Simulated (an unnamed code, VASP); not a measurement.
One calculation of ZrB2W3, two programs

```
Zr B W
1.0
     2.87059   -4.37743    0.00000
     2.87059    4.37743    0.00000
     0.00000    0.00000    2.85738
Zr B W
1 2 3
Cartesian
  2.8706 0.0000 0.0000
  2.8706 2.4896 0.0000
  2.8706 -2.4896 0.0000
  0.0000 0.0000 0.0000
  1.4353 -2.1887 1.4287
  1.4353 2.1887 1.4287
```

Change from the starting cell: species swapped into the NaH2Pd3 type (Cmmm, No. 65).

Alike in both runs: task relaxation of cell and atoms; functional PBE; k mesh 4 × 4 × 6; occupations gaussian, width 0.1 eV; no spin polarisation.

|  | VASP | unnamed code |
| --- | --- | --- |
| version | VASP 6.6.1 | unnamed code |
| potentials or method | VASP PAW PBE potentials, release 64 (Zr_sv, B, W_sv), cutoff 600 eV | scalar-relativistic, plane waves, PAW |
| valence electrons in the cell | 60 | 60 |

```csv
,VASP,unnamed code,unnamed code less VASP
"gap on the k mesh at the Fermi level, each at its own relaxed structure (eV)",none,none,-
relaxed volume (Å³/atom),14.33,14.31,-0.013
relaxed length of the cell vector where the two differ most in proportion (Å),3.080,3.077,-0.0038
```

A gap of «none» marks a metal or a gap that the smearing closes.

The k mesh is coarse, so the values compare programs but aren't converged. Neither program's run includes spin-orbit coupling. Noted on VASP's run: the volume moved by over 15 %.

Run times:

- unnamed code: 35 s of wall time on 1 thread of an Intel Xeon at 2.7 GHz, started by `dft run input.yaml --threads 1 --pin off --max-ram 2560MiB --backend cpu --events-out ev --progress --plain --runs-dir out`.

Each run was timed once on a host shared with other jobs, which can slow it. The unnamed code's time covers its whole relaxation, of 7 steps. The unnamed code was a development build.
